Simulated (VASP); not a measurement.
Input of a VASP 6.6.1 run:

The input INCAR:

```
PREC     = Accurate       # precision mode
ENCUT    = 500            # plane-wave cutoff, eV
EDIFF    = 1E-6           # SCF threshold, eV
ISMEAR   = 0              # smearing method
SIGMA    = 0.05           # smearing width, eV
LREAL    = F              # projectors in reciprocal space
LASPH    = T              # aspherical terms in the spheres
NELM     = 200            # most SCF steps
ALGO     = Normal         # electronic algorithm
ISIF     = 2              # what is computed and relaxed
LWAVE    = F              # write WAVECAR
LCHARG   = F              # write CHGCAR
ISPIN    = 2              # spin polarisation
MAGMOM   = 2 2            # initial moments
LORBIT   = 11             # projections on sites
LMAXMIX  = 4              # l up to which the mixer works
GGA      = PE             # functional
NBANDS   = 23             # bands
GGA_COMPAT= F
```

Contents of KPOINTS:

```
Automatic mesh
0
Gamma
  8 8 6
```

The input POSCAR:

```
Cr
1.0
    2.4833224667      0.0000000000      0.0000000000
   -1.2416612334      2.1506203419      0.0000000000
    0.0000000000      0.0000000000      4.4627314645
Cr
2
Direct
    0.3333333333      0.6666666667      0.7500000000
    0.6666666667      0.3333333333      0.2500000000
```

Potentials or basis: VASP PAW PBE potentials, release 64 (Cr_pv).

Run with:

```sh
$ cat potpaw_PBE.64/Cr_pv/POTCAR > POTCAR
$ mpirun -np 1 vasp_std > vasp.out
```

Task: Estimate the pressure.

Result: -0.6 GPa.

Task: Estimate the net moment.

Result: 0.13 μB per cell.

Task: What does it give for the site moments?

Result: Cr +0.06 μB.

Caveat: the k points lie up to 0.37 Å⁻¹ apart; an empty level that is flat over the whole mesh can mark a ghost state of the potentials, or a narrow d or f band.

Cost: the PBE single point behind this (2 atoms in its input) took 42 s on one MPI rank of Intel Xeon 8481C. The machine was shared with other jobs.
